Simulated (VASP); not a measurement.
# Ga36HN36Cl in VASP: single point with PBEsol

Aim: the single point of Ga36HN36Cl with PBEsol.

Program: VASP 6.6.1. These are calculated values, not measurements. Logs are shortened: lines on timing, memory, paths and dates and some standing lists are left out, and cuts for length are marked.

### 1 The cell of the first run

The cell holds a slab with vacuum, 74 atoms: a = 9.567 Å, b = 10.370 Å, c = 21.944 Å, α = 90.00°, β = 90.00°, γ = 90.00°.

### 2 Single point, PBEsol

Contents of INCAR:

```
SYSTEM = Ga36HN36Cl
PREC = Accurate ; ENCUT = 520
EDIFF = 1E-6 ; ISMEAR = 0
SIGMA = 0.03 ; LREAL = Auto
LASPH = .True. ; NELM = 120
ALGO = Normal ; ISIF = 2
LWAVE = .False. ; LCHARG = .False.
GGA = PS ; NBANDS = 371
GGA_COMPAT = .False. ; NELMDL = -8
```

Contents of KPOINTS:

```
Automatic mesh
0
Gamma
  1 1 1
  0 0 0
```

Contents of POSCAR:

```
Ga36HN36Cl
1.0
    9.5670000000      0.0000000000      0.0000000000
    0.0000000000     10.3700000000      0.0000000000
    0.0000000000      0.0000000000     21.9440950296
Ga N Cl H
36 36 1 1
Direct
    0.1666666700      0.0000000000      0.1139258600
    0.0000000000      0.2500000000      0.1558772400
   -0.0003742800      0.0057073400      0.2414247300
    0.1664170300      0.2580927700      0.2809394500
    0.1621517000      0.0038721500      0.3678946400
    0.0000638600      0.2713724600      0.3971621600
    0.1666666700      0.5000000000      0.1139258600
    0.0000000000      0.7500000000      0.1558772400
   -0.0002313300      0.5070983100      0.2414208300
    0.1683795700      0.7554362400      0.2826933100
    0.1658877700      0.5064112900      0.3708783500
    0.0013801300      0.7699052200      0.3981164600
    0.5000000000      0.0000000000      0.1139258600
    0.3333333300      0.2500000000      0.1558772400
    0.3333172000      0.0067687700      0.2407572900
    0.5002912200      0.2580650800      0.2809275600
    0.5044387900      0.0038380100      0.3679698200
    0.3333347300      0.2725361800      0.3956815900
    0.5000000000      0.5000000000      0.1139258600
    0.3333333300      0.7500000000      0.1558772400
    0.3333507900      0.5066002600      0.2414315000
    0.4982920500      0.7555149600      0.2826503900
    0.5007797700      0.5064560500      0.3708239800
    0.3334137100      0.7539605900      0.4120171300
    0.8333333300      0.0000000000      0.1139258600
    0.6666666700      0.2500000000      0.1558772400
    0.6669975700      0.0057120900      0.2414501800
    0.8333372500      0.2572212000      0.2813110600
    0.8332772900      0.0038139000      0.3717718700
    0.6665877800      0.2715073100      0.3971751600
    0.8333333300      0.5000000000      0.1139258600
    0.6666666700      0.7500000000      0.1558772400
    0.6669397300      0.5071237100      0.2414052200
    0.8333251300      0.7566955200      0.2816689200
    0.8333637100      0.5046960600      0.3711710100
    0.6652051700      0.7697416800      0.3981159600
    0.1666666700      0.1885000000      0.1139258600
    0.0000000000      0.4385000000      0.1558772400
    0.0000167500      0.1929091600      0.2427403100
    0.1663481200      0.4451586600      0.2818727600
    0.1667065100      0.1910536100      0.3684656500
    0.0001251200      0.4452916300      0.4080274100
    0.1666666700      0.6885000000      0.1139258600
    0.0000000000      0.9385000000      0.1558772400
    0.0005005700      0.6941684500      0.2429545000
    0.1677758200      0.9440012000      0.2819577800
    0.1687256100      0.6942596500      0.3687130600
    0.0008693900      0.9450666700      0.4087672900
    0.5000000000      0.1885000000      0.1139258600
    0.3333333300      0.4385000000      0.1558772400
    0.3333416000      0.1936142600      0.2427145800
    0.5003427800      0.4451118500      0.2818588000
    0.5000109200      0.1910515600      0.3684811700
    0.3333418500      0.4455230100      0.4063283900
    0.5000000000      0.6885000000      0.1139258600
    0.3333333300      0.9385000000      0.1558772400
    0.3333222700      0.6934220000      0.2423427500
    0.4988573500      0.9440611500      0.2819740500
    0.4979218100      0.6942824200      0.3685830000
    0.3332718900      0.9428392900      0.4061901500
    0.8333333300      0.1885000000      0.1139258600
    0.6666666700      0.4385000000      0.1558772400
    0.6666845800      0.1928978700      0.2427211000
    0.8333265900      0.4447741100      0.2820607500
    0.8332952700      0.1915784600      0.3687906800
    0.6665635700      0.4454397400      0.4080588300
    0.8333333300      0.6885000000      0.1139258600
    0.6666666700      0.9385000000      0.1558772400
    0.6661677200      0.6941779600      0.2429408800
    0.8333274000      0.9445438500      0.2826076000
    0.8333593400      0.6925046100      0.3692763200
    0.6657594800      0.9449094600      0.4087364800
    0.3349562800      0.7157371500      0.5101709000
    0.3331068600      0.9719393700      0.4508745800
```

Potentials or basis: VASP PAW PBE potentials, release 64 (Ga_d, N, Cl, H).

The run is started by

```sh
$ cat potpaw_PBE.64/Ga_d/POTCAR potpaw_PBE.64/N/POTCAR potpaw_PBE.64/Cl/POTCAR potpaw_PBE.64/H/POTCAR > POTCAR
$ mpirun -np 1 vasp_gam > vasp.out
```

OUTCAR:

```text
SYSTEM = Ga36HN36Cl
   PREC = Accurate
   ENCUT = 520
   EDIFF = 1E-6
   ISMEAR = 0
   LREAL = Auto
   LASPH = .True.
   NELM = 120
   ISIF = 2
   GGA = PS
   NELMDL = -8

 ion  position               nearest neighbor table
   1  0.167  0.000  0.114-  56 1.95  44 1.95  37 1.95
   2  0.000  0.250  0.156-  37 1.95  61 1.95  38 1.95  39 2.00
   3  1.000  0.006  0.241-  70 1.94  39 1.94  46 1.95  44 2.00
   4  0.166  0.258  0.281-  39 1.92  51 1.92  40 1.94  41 2.04
   5  0.162  0.004  0.368-  48 1.89  41 1.94  60 1.95  46 1.99
   6  0.000  0.271  0.397-  42 1.82  65 1.90  41 1.91
   7  0.167  0.500  0.114-  50 1.95  38 1.95  43 1.95
   8  0.000  0.750  0.156-  43 1.95  67 1.95  44 1.95  45 2.00
   9  1.000  0.507  0.241-  40 1.93  64 1.94  45 1.94  38 2.01
  10  0.168  0.755  0.283-  57 1.92  45 1.93  46 1.96  47 1.99
  11  0.166  0.506  0.371-  54 1.89  42 1.89  47 1.95  40 2.05
  12  0.001  0.770  0.398-  48 1.83  47 1.90  71 1.90
  13  0.500  0.000  0.114-  56 1.95  68 1.95  49 1.95
  14  0.333  0.250  0.156-  37 1.95  49 1.95  50 1.95  51 1.99
  15  0.333  0.007  0.241-  58 1.94  46 1.94  51 1.94  56 1.99
  16  0.500  0.258  0.281-  63 1.92  51 1.92  52 1.94  53 2.04
  17  0.504  0.004  0.368-  72 1.89  53 1.94  60 1.95  58 1.99
[... 40 lines left out ...]
  58  0.499  0.944  0.282-  15 1.94  27 1.95  22 1.96  17 1.99
  59  0.498  0.694  0.369-  36 1.90  24 1.94  23 1.95  22 1.99
  60  0.333  0.943  0.406-  74 1.03  17 1.95   5 1.95  24 1.96
  61  0.833  0.188  0.114-  26 1.95   2 1.95  25 1.95
  62  0.667  0.438  0.156-  31 1.95  19 1.95  26 1.95  33 2.01
  63  0.667  0.193  0.243-  16 1.92  28 1.92  27 1.94  26 2.00
  64  0.833  0.445  0.282-  33 1.94   9 1.94  28 1.94  35 2.05
  65  0.833  0.192  0.369-   6 1.90  30 1.90  29 1.95  28 2.04
  66  0.667  0.445  0.408-  30 1.82  35 1.89  23 1.89
  67  0.833  0.688  0.114-  32 1.95   8 1.95  31 1.95
  68  0.667  0.938  0.156-  25 1.95  13 1.95  32 1.95  27 2.00
  69  0.666  0.694  0.243-  34 1.92  22 1.93  33 1.94  32 2.00
  70  0.833  0.945  0.283-   3 1.94  27 1.94  34 1.95  29 2.05
  71  0.833  0.693  0.369-  12 1.90  36 1.91  35 1.95  34 2.03
  72  0.666  0.945  0.409-  36 1.83  17 1.89  29 1.90
  73  0.335  0.716  0.510-  24 2.19
  74  0.333  0.972  0.451-  60 1.03

  LATTYP: Found a simple orthorhombic cell.
 ALAT       =     9.5670000000
 B/A-ratio  =     1.0839343577
 C/A-ratio  =     2.2937279220

  Lattice vectors:

 A1 = (   9.5670000000,   0.0000000000,   0.0000000000)
 A2 = (   0.0000000000,  10.3700000000,   0.0000000000)
 A3 = (   0.0000000000,   0.0000000000,  21.9440950296)

Analysis of symmetry for initial positions (statically):
=====================================================================
 Subroutine PRICEL returns:
 Original cell was already a primitive cell.

 Routine SETGRP: Setting up the symmetry group for a
[... 250 lines left out ...]
   PSTRESS=    0.0 pullay stress
   NELECT =     656.0000    total number of electrons
   NUPDOWN=      -1.0000    fix difference up-down
   EMIN   =  10.00;   EMAX   =-10.00  energy-range for DOS
   EFERMI =   0.00;   METHOD = LEGACY
   ISMEAR =     0;   SIGMA  =   0.03  broadening in eV -4-tet -1-fermi 0-gaus
   EFERMI_NEDOS =   21; number of points for ismear=-14 and -15
   IALGO  =     38    algorithm
   IMIX   =      4    mixing-type and parameters
     AMIX     =   0.40;   BMIX     =  1.00
     AMIX_MAG =   1.60;   BMIX_MAG =  1.00
  volume/ion in A,a.u.               =      29.42       198.53
  Fermi-wavevector in a.u.,A,eV,Ry     =   1.097536  2.074042 16.389373  1.204585
  Thomas-Fermi vector in A             =   2.233898
   LORBIT       =      0    0 simple, 1 ext, 2 COOP (PROOUT), +10 PAW based schemes
   GGA     = PS    functional components
   LHFCALC =     F    Hartree Fock is set to
   AEXX    =    0.0000 exact exchange contribution
   IVDW    =     0    specifies the selected vdW correction
   LEPSILON=     F    determine dielectric tensor
   LRPA    =     F    only Hartree local field effects (RPA)
 non-spin polarized calculation
 Gauss-broadening in eV      SIGMA  =   0.03
  energy-cutoff  :      520.00
  volume of cell :     2177.07
 maximum number of plane-waves:     29305
 NGX is ok and might be reduce to    70
   NGX = 35   NGY = 39   NGZ = 81

 number of electron     655.9999958 magnetization

 Free energy of the ion-electron system (eV)
  ---------------------------------------------------
  ext. energy  EPLUGINS =         0.00000000
  ---------------------------------------------------
  free energy    TOTEN  =      -454.81945112 eV

  energy without entropy =     -454.81945112  energy(sigma->0) =     -454.81945112

 E-fermi :  -0.9315     XC(G=0):  -5.2900

 val. band max:       -1.1173300407   @ k =   0.0000   0.0000   0.0000
 cond. band min:      -0.4076515766   @ k =   0.0000   0.0000   0.0000
 fundamental gap:      0.7096784641
 Fermi energy:        -0.9314818421

 k-point     1 :       0.0000    0.0000    0.0000
  band No.  band energies     occupation
      1     -17.5356      2.00000
      2     -17.2291      2.00000
      3     -17.1602      2.00000
      4     -17.0635      2.00000
      5     -17.0593      2.00000
      6     -16.9947      2.00000
[... 332 lines left out ...]
    339       1.8607      0.00000
    340       2.4896      0.00000
 [bands above 340 left out]

------------------------ aborting loop because EDIFF is reached ----------------------------------------

  FORCE on cell =-STRESS in cart. coord.  units (eV):
  Direction    XX          YY          ZZ          XY          YZ          ZX
  --------------------------------------------------------------------------------------
  -------------------------------------------------------------------------------------
  Total        4.3575866    -22.2643409    -25.7400227      0.0057886     -7.2468007     -0.0061967
  in kB        3.2068925    -16.3850669    -18.9429365      0.0042600     -5.3331610     -0.0045603
  external PRESSURE =     -10.7070369 kB  Pullay stress =       0.0000000 kB

 VOLUME and BASIS-vectors are now :
 -----------------------------------------------------------------------------
  energy-cutoff  :      520.00
  volume of cell :     2177.07
      direct lattice vectors                 reciprocal lattice vectors
     9.567000000  0.000000000  0.000000000     0.104525975  0.000000000  0.000000000
     0.000000000 10.370000000  0.000000000     0.000000000  0.096432015  0.000000000
     0.000000000  0.000000000 21.944095030     0.000000000  0.000000000  0.045570346

 POSITION                                       TOTAL-FORCE (eV/Angst)
 -----------------------------------------------------------------------------------
      1.59450      0.00000      2.50000        -0.014460      1.985589      1.775135
      0.00000      2.59250      3.42058        -0.002961     -0.957272     -1.263256
      9.56342      0.05919      5.29785         0.003838      0.016378      0.002316
      1.59211      2.67642      6.16496        -0.004348      0.010820     -0.010423
      1.55131      0.04015      8.07311        -0.008931     -0.033215      0.033440
      0.00061      2.81413      8.71536        -0.003463      0.107547     -0.180012
[... 66 lines left out ...]
      3.20453      7.42219     11.19524        -0.006189      0.049166     -0.261235
      3.18683     10.07901      9.89403         0.003434      0.028675      0.152038
 -----------------------------------------------------------------------------------
    total drift:                                0.001223     -0.009371      0.003333

  FREE ENERGIE OF THE ION-ELECTRON SYSTEM (eV)
  ---------------------------------------------------
  free  energy   TOTEN  =      -454.8194511212 eV

  energy  without entropy=     -454.8194511212  energy(sigma->0) =     -454.81945112
```

It took 1.9 h on 1 thread of AMD EPYC 7R13, shared host; peak memory 1.9 GiB.

Results:

| Item | Value |
| --- | --- |
| Free energy | -454.8195 eV |
| Largest force | 2.687 eV/Å |
| Band gap on the k mesh | 0.71 eV |

Forces in eV/Å, atoms in the order of the input:
```
Ga  -0.014  1.986  1.775
Ga  -0.003 -0.957 -1.263
Ga   0.004  0.016  0.002
Ga  -0.004  0.011 -0.010
Ga  -0.009 -0.033  0.033
Ga  -0.003  0.108 -0.180
Ga   0.002  1.986  1.774
Ga   0.022 -1.007 -1.187
Ga   0.003  0.005  0.002
Ga  -0.004 -0.005  0.000
Ga   0.009 -0.010  0.057
Ga   0.009  0.099 -0.190
Ga   0.015  1.986  1.776
Ga   0.000 -0.922 -1.304
Ga   0.001  0.005 -0.006
Ga   0.003  0.007 -0.007
Ga   0.014 -0.028  0.023
Ga   0.004  0.114 -0.177
Ga  -0.002  1.986  1.773
Ga  -0.001 -1.020 -1.226
Ga  -0.001  0.012  0.000
Ga   0.003 -0.008 -0.001
Ga  -0.010 -0.015  0.064
Ga   0.003  0.032  0.059
Ga  -0.001  1.989  1.807
Ga   0.003 -0.958 -1.265
Ga  -0.001  0.016 -0.002
Ga  -0.001  0.001 -0.003
Ga   0.001 -0.032  0.056
Ga   0.004  0.105 -0.180
Ga   0.000  1.974  1.756
Ga  -0.021 -1.006 -1.189
Ga  -0.008  0.002  0.004
Ga   0.001  0.011  0.003
Ga   0.000 -0.025  0.053
Ga  -0.004  0.106 -0.190
N    0.004 -0.706  0.622
N   -0.007 -0.316 -0.817
N    0.002  0.001  0.012
N    0.000 -0.015 -0.029
N   -0.007  0.039  0.033
N   -0.004 -0.127 -0.238
N   -0.010 -0.673  0.611
N    0.002 -0.307 -0.791
N   -0.002 -0.005  0.015
N   -0.003 -0.001 -0.011
N   -0.043  0.006  0.028
N   -0.010 -0.114 -0.252
N   -0.004 -0.706  0.622
N    0.000 -0.330 -0.833
N   -0.001 -0.002  0.012
N    0.003 -0.012 -0.031
N    0.002  0.041  0.034
N    0.004 -0.127 -0.229
N    0.010 -0.674  0.612
N    0.000 -0.305 -0.841
N    0.000  0.002  0.020
N    0.000 -0.002 -0.009
N    0.044  0.001  0.031
N   -0.005 -0.082 -0.290
N    0.000 -0.713  0.611
N    0.007 -0.316 -0.818
N   -0.003  0.002  0.016
N    0.002 -0.012 -0.031
N    0.000  0.042  0.038
N   -0.001 -0.130 -0.243
N    0.000 -0.667  0.631
N   -0.003 -0.307 -0.789
N    0.003 -0.004  0.013
N    0.000 -0.013 -0.030
N   -0.003  0.037  0.042
N    0.010 -0.112 -0.248
Cl  -0.006  0.049 -0.261
H    0.003  0.029  0.152
```

Levels at points of the mesh, in eV from the valence-band top:
| k point | band 324 | band 325 | band 326 | band 327 | band 328 | band 329 | band 330 | band 331 | band 332 | band 333 |
| --- | --- | --- | --- | --- | --- | --- | --- | --- | --- | --- |
| (0.00, 0.00, 0.00) | -0.36 | -0.26 | -0.26 | -0.25 | 0.00 | 0.71 | 1.46 | 1.79 | 1.79 | 1.86 |

Caveat: the k points lie up to 0.66 Å⁻¹ apart; there is no dipole correction, which matters where the two faces differ; semilocal functionals underestimate gaps, and a narrow one can read as zero; the PAW data sets were made with another functional, which shifts forces and pressure a little.
